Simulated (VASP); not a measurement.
# S (P6/mmm) in VASP: further runs

Runs on S. Level: PBE. Tasks: single point.

Everything below comes from runs of VASP 6.6.1. Logs are shortened: lines on timing, memory, paths and dates and some standing lists are left out, and cuts for length are marked.

## (1) The cell of the first run

The structure is hexagonal, space group P6/mmm (No. 191). Conventional cell: a = 2.680 Å, b = 2.680 Å, c = 2.204 Å, α = 90.00°, β = 90.00°, γ = 120.00°. S (site symmetry 6/mmm) has 8 S at 2.20 to 2.68 Å within 2.9 Å.

This isn't the form of S at room conditions, which is orthorhombic, of S8 rings.

## (2) Single point, PBE (13.71 Å³/atom)

Input file INCAR:

```
PREC = Accurate
ENCUT = 500
EDIFF = 1E-6
ISMEAR = -1
SIGMA = 0.08
LREAL = False
LASPH = True
NELM = 120
ALGO = Normal
ISIF = 2
LWAVE = False
LCHARG = False
GGA = PE
NBANDS = 9
GGA_COMPAT = False
```

Input file KPOINTS:

```
Automatic mesh
0
Gamma
  16 16 14
```

Input file POSCAR:

```
S
1.0
    2.6804068688      0.0000000000      0.0000000000
   -1.3402034344      2.3213004408      0.0000000000
    0.0000000000      0.0000000000      2.2039525080
S
1
Direct
    0.0000000000      0.0000000000      0.0000000000
```

Potentials or basis: VASP PAW PBE potentials, release 64 (S).

Run with:

```console
> cat potpaw_PBE.64/S/POTCAR > POTCAR
> mpirun -np 1 vasp_std > vasp.out
```

OUTCAR:

```text
PREC = Accurate
   ENCUT = 500
   EDIFF = 1E-6
   ISMEAR = -1
   LREAL = False
   LASPH = True
   NELM = 120
   ISIF = 2
   GGA = PE

 ion  position               nearest neighbor table
   1  0.000  0.000  0.000-

  LATTYP: Found a hexagonal cell.
 ALAT       =     2.6804068688
 C/A-ratio  =     0.8222455082

  Lattice vectors:

 A1 = (   2.6804068688,   0.0000000000,   0.0000000000)
 A2 = (  -1.3402034344,   2.3213004408,   0.0000000000)
 A3 = (   0.0000000000,   0.0000000000,   2.2039525080)

Analysis of symmetry for initial positions (statically):
=====================================================================
 Subroutine PRICEL returns:
 Original cell was already a primitive cell.

 Routine SETGRP: Setting up the symmetry group for a
 hexagonal supercell.

 Subroutine GETGRP returns: Found 24 space group operations
 (whereof 24 operations were pure point group operations)
 out of a pool of 24 trial point group operations.

The static configuration has the point symmetry D_6h.

Analysis of symmetry for dynamics (positions and initial velocities):
=====================================================================
 Subroutine PRICEL returns:
 Original cell was already a primitive cell.

 Routine SETGRP: Setting up the symmetry group for a
 hexagonal supercell.

 Subroutine GETGRP returns: Found 24 space group operations
 (whereof 24 operations were pure point group operations)
 out of a pool of 24 trial point group operations.

The dynamic configuration has the point symmetry D_6h.

 Subroutine INISYM returns: Found 24 space group operations
 (whereof 24 operations are pure point group operations),
 and found     1 'primitive' translations

----------------------------------------------------------------------------------------

                                     Primitive cell

  volume of cell :      13.7131

  direct lattice vectors                    reciprocal lattice vectors
     2.680406869  0.000000000  0.000000000     0.373077689  0.215396504  0.000000000
    -1.340203434  2.321300441  0.000000000     0.000000000  0.430793008  0.000000000
     0.000000000  0.000000000  2.203952508     0.000000000  0.000000000  0.453730285
[... 74 lines left out ...]
   ISTART =      0    job   : 0-new  1-cont  2-samecut
   ICHARG =      2    charge: 1-file 2-atom 10-const
   ISPIN  =      1    spin polarized calculation?
   LNONCOLLINEAR =      F non collinear calculations
   LSORBIT =      F    spin-orbit coupling
   LASPH  =      T    aspherical Exc in radial PAW
   ENCUT  =  500.0 eV  36.75 Ry    6.06 a.u.   4.89  4.89  4.02*2*pi/ulx,y,z
   NELM   =    120;   NELMIN=  2; NELMDL= -5     # of ELM steps
   EDIFF  = 0.1E-05   stopping-criterion for ELM
   LREAL  =      F    real-space projection
   EDIFFG = 0.1E-04   stopping-criterion for IOM
   NSW    =      0    number of steps for IOM
   IBRION =     -1    ionic relax: 0-MD 1-quasi-New 2-CG
   NFREE  =      0    steps in history (QN), initial steepest desc. (CG)
   ISIF   =      2    stress and relaxation
   ISYM   =      2    0-nonsym 1-usesym 2-fastsym
   POTIM  = 0.5000    time-step for ionic-motion
   TEBEG  =    0.0;   TEEND  =   0.0 temperature during run
   PSTRESS=    0.0 pullay stress
   NELECT =       6.0000    total number of electrons
   NUPDOWN=      -1.0000    fix difference up-down
   EMIN   =  10.00;   EMAX   =-10.00  energy-range for DOS
   EFERMI =   0.00;   METHOD = LEGACY
   ISMEAR =    -1;   SIGMA  =   0.08  broadening in eV -4-tet -1-fermi 0-gaus
   EFERMI_NEDOS =   21; number of points for ismear=-14 and -15
   IALGO  =     38    algorithm
   IMIX   =      4    mixing-type and parameters
     AMIX     =   0.40;   BMIX     =  1.00
     AMIX_MAG =   1.60;   BMIX_MAG =  1.00
  volume/ion in A,a.u.               =      13.71        92.54
  Fermi-wavevector in a.u.,A,eV,Ry     =   1.242836  2.348619 21.016120  1.544641
  Thomas-Fermi vector in A             =   2.377173
   LORBIT       =      0    0 simple, 1 ext, 2 COOP (PROOUT), +10 PAW based schemes
   GGA     = PE    functional components
   LHFCALC =     F    Hartree Fock is set to
   AEXX    =    0.0000 exact exchange contribution
   IVDW    =     0    specifies the selected vdW correction
   LEPSILON=     F    determine dielectric tensor
   LRPA    =     F    only Hartree local field effects (RPA)
 non-spin polarized calculation
  energy-cutoff  :      500.00
  volume of cell :       13.71
 maximum number of plane-waves:       362
 NGX is ok and might be reduce to    20

 number of electron       6.0000001 magnetization

 Free energy of the ion-electron system (eV)
  ---------------------------------------------------
  ext. energy  EPLUGINS =         0.00000000
  ---------------------------------------------------
  free energy    TOTEN  =        -3.05783354 eV

  energy without entropy =       -3.04766233  energy(sigma->0) =       -3.05274794

 E-fermi :   9.9726     XC(G=0): -11.7256

 val. band max:        9.9680363639   @ k =   0.1250   0.1250   0.3571
 cond. band min:       9.9762983160   @ k =   0.3750  -0.0000   0.2143
 fundamental gap:      0.0082619521
 Fermi energy:         9.9725629308

 k-point     1 :       0.0000    0.0000    0.0000
  band No.  band energies     occupation
      1      -9.0177      2.00000
      2      11.4090      0.00000
      3      11.4090      0.00000
      4      16.0810      0.00000
      5      16.8828      0.00000
      6      20.8374      0.00000
      7      20.8374      0.00000
      8      25.1795      0.00000
      9      28.0257      0.00000
[... 265 lines left out ...]
 k-point    24 :       0.2500    0.1875    0.0000
  band No.  band energies     occupation
      1      -6.1159      2.00000
      2       3.1088      2.00000
      3       6.2189      2.00000
      4      17.6721      0.00000
      5      19.8045      0.00000
      6      22.0366      0.00000
      7      26.3683      0.00000
      8      30.1311      0.00000
      9      32.8602      0.00000

 [... further k-points ...]
[... 5 lines left out ...]
  --------------------------------------------------------------------------------------
  -------------------------------------------------------------------------------------
  Total        2.3078571      2.3078571      2.2687459      0.0000000     -0.0000000      0.0000000
  in kB      269.6405419    269.6405419    265.0709528      0.0000000     -0.0000000      0.0000000
  external PRESSURE =     268.1173455 kB  Pullay stress =       0.0000000 kB

 VOLUME and BASIS-vectors are now :
 -----------------------------------------------------------------------------
  energy-cutoff  :      500.00
  volume of cell :       13.71
      direct lattice vectors                 reciprocal lattice vectors
     2.680406869  0.000000000  0.000000000     0.373077689  0.215396504  0.000000000
    -1.340203434  2.321300441  0.000000000     0.000000000  0.430793008  0.000000000
     0.000000000  0.000000000  2.203952508     0.000000000  0.000000000  0.453730285

 POSITION                                       TOTAL-FORCE (eV/Angst)
 -----------------------------------------------------------------------------------
      0.00000      0.00000      0.00000         0.000000      0.000000      0.000000
 -----------------------------------------------------------------------------------
    total drift:                               -0.000000      0.000000     -0.000000

  FREE ENERGIE OF THE ION-ELECTRON SYSTEM (eV)
  ---------------------------------------------------
  free  energy   TOTEN  =        -3.0578335401 eV

  energy  without entropy=       -3.0476623334  energy(sigma->0) =       -3.05274794
```

OSZICAR:

```text
N       E                     dE             d eps       ncg     rms          rms(c)
DAV:   1     0.743161701826E+01    0.74316E+01   -0.29794E+03  4482   0.546E+02
DAV:   2    -0.285132796152E+01   -0.10283E+02   -0.98398E+01  6133   0.774E+01
DAV:   3    -0.305557491069E+01   -0.20425E+00   -0.20256E+00  5066   0.941E+00
DAV:   4    -0.305611793873E+01   -0.54303E-03   -0.54297E-03  6031   0.553E-01
DAV:   5    -0.305611851050E+01   -0.57177E-06   -0.57066E-06  5204   0.145E-02    0.144E+01
DAV:   6    -0.305674319548E+01   -0.62468E-03   -0.10248E-03  5135   0.220E-01    0.868E+00
DAV:   7    -0.305780299607E+01   -0.10598E-02   -0.21678E-03  4738   0.343E-01    0.480E-02
DAV:   8    -0.305782366888E+01   -0.20673E-04   -0.65615E-05  5215   0.626E-02    0.225E-02
DAV:   9    -0.305783320441E+01   -0.95355E-05   -0.15573E-05  4864   0.295E-02    0.962E-03
DAV:  10    -0.305783354006E+01   -0.33565E-06   -0.11327E-06  3558   0.800E-03
   1 F= -.30578335E+01 E0= -.30527479E+01  d E =-.101712E-01
```

stdout:

```text
POSCAR found type information on POSCAR S
 POSCAR found :  1 types and       1 ions
 scaLAPACK will be used
 LDA part: xc-table for (Slater+PW92), standard interpolation
 POSCAR, INCAR and KPOINTS ok, starting setup
 FFT: planning ... GRIDC
 FFT: planning ... GRID_SOFT
 FFT: planning ... GRID
 WAVECAR not read
 entering main loop
```

Run time: 16 s. Hardware: 1 thread of Intel Xeon 8481C, shared host; peak memory 0.13 GiB.

What came out:

- Free energy: -3.0578 eV
- Pressure: 26.8 GPa
- Band gap on the k mesh: zero (bands 3 and 4 overlap by 8.21 eV)

Caveat: the cell stands under pressure.

## (3) Single point, PBE (28.06 Å³/atom)

This run uses another cell than the first one, of 28.06 Å³/atom.

Input file INCAR:

```
SYSTEM = S
ALGO = Normal ; EDIFF = 1E-6
ENCUT = 500 ; GGA = PE
GGA_COMPAT = .FALSE. ; ISIF = 2
ISMEAR = -1 ; LASPH = .TRUE.
LCHARG = .FALSE. ; LREAL = .FALSE.
LWAVE = .FALSE. ; NBANDS = 9
NELM = 120 ; PREC = Accurate
SIGMA = 0.08
```

Input file KPOINTS:

```
k-points
0
G
  16 16 14
  0 0 0
```

Input file POSCAR:

```
S
1.0
    3.9049419551      0.0000000000      0.0000000000
   -1.9524709776      3.3817789335      0.0000000000
    0.0000000000      0.0000000000      2.1251457818
S
1
Direct
    0.0000000000      0.0000000000      0.0000000000
```

Potentials or basis: VASP PAW PBE potentials, release 64 (S).

Run with:

```console
> cat potpaw_PBE.64/S/POTCAR > POTCAR
> mpirun -np 1 vasp_std > vasp.out
```

OUTCAR:

```text
SYSTEM = S
   EDIFF = 1E-6
   ENCUT = 500
   GGA = PE
   ISIF = 2
   ISMEAR = -1
   LASPH = .TRUE.
   LREAL = .FALSE.
   NELM = 120
   PREC = Accurate

 ion  position               nearest neighbor table
   1  0.000  0.000  0.000-

  LATTYP: Found a hexagonal cell.
 ALAT       =     3.9049419551
 C/A-ratio  =     0.5442195572

  Lattice vectors:

 A1 = (   3.9049419551,   0.0000000000,   0.0000000000)
 A2 = (  -1.9524709776,   3.3817789335,   0.0000000000)
[... 458 lines left out ...]
      1     -13.8197      2.00000
      2      -2.8328      2.00000
      3      -2.0042      2.00000
      4       8.0665      0.00000
      5       8.9058      0.00000
      6      11.7904      0.00000
      7      13.5949      0.00000
      8      14.8004      0.00000
      9      19.3583      0.00000

 [... further k-points ...]
[... 5 lines left out ...]
  --------------------------------------------------------------------------------------
  -------------------------------------------------------------------------------------
  Total        0.0661625      0.0661625      0.0135214     -0.0000000     -0.0000000      0.0000000
  in kB        3.7772370      3.7772370      0.7719376     -0.0000000     -0.0000000      0.0000000
  external PRESSURE =       2.7754705 kB  Pullay stress =       0.0000000 kB

 VOLUME and BASIS-vectors are now :
 -----------------------------------------------------------------------------
  energy-cutoff  :      500.00
  volume of cell :       28.06
      direct lattice vectors                 reciprocal lattice vectors
     3.904941955  0.000000000  0.000000000     0.256085753  0.147851178  0.000000000
    -1.952470978  3.381778934  0.000000000     0.000000000  0.295702357  0.000000000
     0.000000000  0.000000000  2.125145782     0.000000000  0.000000000  0.470555954

 POSITION                                       TOTAL-FORCE (eV/Angst)
 -----------------------------------------------------------------------------------
      0.00000      0.00000      0.00000         0.000000      0.000000      0.000000
 -----------------------------------------------------------------------------------
    total drift:                               -0.000000      0.000000     -0.000000

  FREE ENERGIE OF THE ION-ELECTRON SYSTEM (eV)
  ---------------------------------------------------
  free  energy   TOTEN  =        -3.4493108864 eV

  energy  without entropy=       -3.4341712393  energy(sigma->0) =       -3.44174106
```

OSZICAR:

```text
N       E                     dE             d eps       ncg     rms          rms(c)
DAV:   1     0.121618053238E+02    0.12162E+02   -0.25142E+03  4352   0.502E+02
DAV:   2    -0.295705676509E+01   -0.15119E+02   -0.14581E+02  6070   0.800E+01
DAV:   3    -0.344748666281E+01   -0.49043E+00   -0.48798E+00  5241   0.142E+01
DAV:   4    -0.344964214574E+01   -0.21555E-02   -0.21547E-02  6310   0.107E+00
DAV:   5    -0.344964983466E+01   -0.76889E-05   -0.76888E-05  5470   0.492E-02    0.105E+01
DAV:   6    -0.344917880023E+01    0.47103E-03   -0.14075E-03  5528   0.211E-01    0.629E+00
DAV:   7    -0.344926069896E+01   -0.81899E-04   -0.27807E-03  5318   0.314E-01    0.407E-02
DAV:   8    -0.344929560050E+01   -0.34902E-04   -0.14461E-04  4822   0.837E-02    0.377E-02
DAV:   9    -0.344931026672E+01   -0.14666E-04   -0.21148E-05  4894   0.301E-02    0.278E-02
DAV:  10    -0.344931088636E+01   -0.61964E-06   -0.87522E-07  5421   0.676E-03
   1 F= -.34493109E+01 E0= -.34417411E+01  d E =-.151396E-01
```

Run time: 31 s. Hardware: 1 thread of Intel Xeon (Emerald Rapids), shared host; peak memory 0.16 GiB.

Results:

```
Free energy            : -3.4493 eV
Pressure               : 0.3 GPa
Band gap on the k mesh : zero (bands 3 and 4 overlap by 2.50 eV)
```

Levels at points of the mesh, in eV from the Fermi level:
| k point | band 1 | band 2 | band 3 | band 4 | band 5 | band 6 | band 7 | band 8 |
| --- | --- | --- | --- | --- | --- | --- | --- | --- |
| (0.00, 0.00, 0.00) | -15.48 | -2.79 | -2.79 | 3.89 | 8.49 | 8.49 | 10.30 | 13.07 |
| (0.50, 0.00, 0.00) | -15.21 | -4.62 | -3.20 | 5.31 | 10.37 | 10.65 | 12.00 | 12.75 |
| (0.00, 0.00, 0.50) | -8.49 | -7.55 | 1.81 | 1.81 | 8.80 | 8.80 | 11.95 | 12.78 |
| (0.50, 0.00, 0.50) | -8.20 | -7.39 | 0.59 | 1.54 | 6.27 | 8.25 | 12.47 | 14.59 |

## (4) Single point, PBE

This run uses another cell than the first one, of 15.95 Å³/atom.

Input file INCAR:

```
PREC     = Accurate       # precision mode
ENCUT    = 500            # plane-wave cutoff, eV
EDIFF    = 1E-6           # SCF threshold, eV
ISMEAR   = -1             # smearing method
SIGMA    = 0.08           # smearing width, eV
LREAL    = False          # projectors in reciprocal space
LASPH    = True           # aspherical terms in the spheres
NELM     = 120            # most SCF steps
ALGO     = Normal         # electronic algorithm
ISIF     = 2              # what is computed and relaxed
LWAVE    = False          # write WAVECAR
LCHARG   = False          # write CHGCAR
GGA      = PE             # functional
NBANDS   = 9              # bands
GGA_COMPAT= False
```

Input file KPOINTS:

```
Automatic mesh
0
Gamma
  16 16 14
```

Input file POSCAR:

```
S
1.0
    2.9086453096      0.0000000000      0.0000000000
   -1.4543226548      2.5189607287      0.0000000000
    0.0000000000      0.0000000000      2.1763247186
S
1
Direct
    0.0000000000      0.0000000000      0.0000000000
```

Run with:

```console
> cat potpaw_PBE.64/S/POTCAR > POTCAR
> mpirun -np 1 vasp_std > vasp.out
```

Wall time 15 s (1 thread of Intel Xeon (Emerald Rapids), shared host); peak memory 0.14 GiB.

The run converged. Its results:

- Free energy: -3.3100 eV
- Pressure: 10.7 GPa
- Band gap on the k mesh: zero (bands 3 and 4 overlap by 6.29 eV)

Stress tensor (GPa, compression positive):
```
10.95  0.00  0.00
 0.00 10.95  0.00
 0.00  0.00 10.15
```

Levels at points of the mesh, in eV from the Fermi level:
| k point | band 1 | band 2 | band 3 | band 4 | band 5 | band 6 | band 7 |
| --- | --- | --- | --- | --- | --- | --- | --- |
| (0.00, 0.00, 0.00) | -17.38 | 0.14 | 0.14 | 6.35 | 7.95 | 10.46 | 10.46 |
| (0.50, 0.00, 0.00) | -15.02 | -7.57 | -1.74 | 5.21 | 9.00 | 14.52 | 19.76 |
| (0.00, 0.00, 0.50) | -11.23 | -8.96 | 3.82 | 3.82 | 12.04 | 12.04 | 14.15 |
| (0.50, 0.00, 0.50) | -8.59 | -7.31 | -2.79 | 2.23 | 3.48 | 9.97 | 11.14 |

Caveat: the cell stands under pressure.

## (5) Single point, PBE (13.71 Å³/atom)

Input file INCAR:

```
SYSTEM = S
ALGO = Normal
EDIFF = 1E-6
ENCUT = 500
GGA = PE
GGA_COMPAT = .FALSE.
ISIF = 2
ISMEAR = -1
LASPH = .TRUE.
LCHARG = .FALSE.
LREAL = .FALSE.
LWAVE = .FALSE.
NBANDS = 9
NELM = 120
PREC = Accurate
SIGMA = 0.08
```

Input file KPOINTS:

```
k-points
0
G
  16 16 14
  0 0 0
```

Input file POSCAR:

```
S
1.0
    2.6804068688      0.0000000000      0.0000000000
   -1.3402034344      2.3213004408      0.0000000000
    0.0000000000      0.0000000000      2.2039525080
S
1
Direct
    0.0000000000      0.0000000000      0.0000000000
```

Run with:

```console
> cat potpaw_PBE.64/S/POTCAR > POTCAR
> mpirun -np 1 vasp_std > vasp.out
```

Wall time 14 s (1 thread of Intel Xeon 8481C, shared host); peak memory 0.13 GiB.

Results (log left out):

| Quantity | Value |
| --- | --- |
| Free energy | -3.0578 eV |
| Pressure | 26.8 GPa |
| Band gap on the k mesh | zero (bands 3 and 4 overlap by 8.21 eV) |

Stress tensor (GPa, compression positive):
```
26.96  0.00  0.00
 0.00 26.96  0.00
 0.00  0.00 26.51
```

Levels at points of the mesh, in eV from the Fermi level:
```csv
k point,band 1,band 2,band 3,band 4,band 5,band 6,band 7,band 8
"(0.00, 0.00, 0.00)",-18.99,1.44,1.44,6.11,6.91,10.86,10.86,15.21
"(0.50, 0.00, 0.00)",-15.26,-9.29,-1.31,4.92,7.99,14.57,18.75,21.69
"(0.00, 0.00, 0.50)",-13.31,-10.27,4.74,4.74,13.37,13.37,14.67,14.67
"(0.50, 0.00, 0.50)",-9.17,-7.57,-4.88,1.98,2.31,10.42,10.53,15.93
```

Caveat: the cell stands under pressure.

## (6) The runs side by side

| cell | gap on the mesh (eV) | pressure (GPa) |
| --- | --- | --- |
| a = 2.680, b = 2.680, c = 2.204 Å, angles 90.0, 90.0, 120.0°, 1 atom | none | 26.8 |
| a = 3.905, b = 3.905, c = 2.125 Å, angles 90.0, 90.0, 120.0°, 1 atom | none | 0.3 |
| a = 2.909, b = 2.909, c = 2.176 Å, angles 90.0, 90.0, 120.0°, 1 atom | none | 10.7 |

Alike in all rows: task single point; level PBE; potentials or basis VASP PAW PBE potentials, release 64 (S); no spin polarisation; k mesh 16 × 16 × 14; cutoff (eV) 500; smearing fermi-dirac 0.08 eV.

Caveats: the cell stands under pressure (at least some runs).

Total energies depend on the potentials used, so only differences within one code and one set of settings carry meaning.
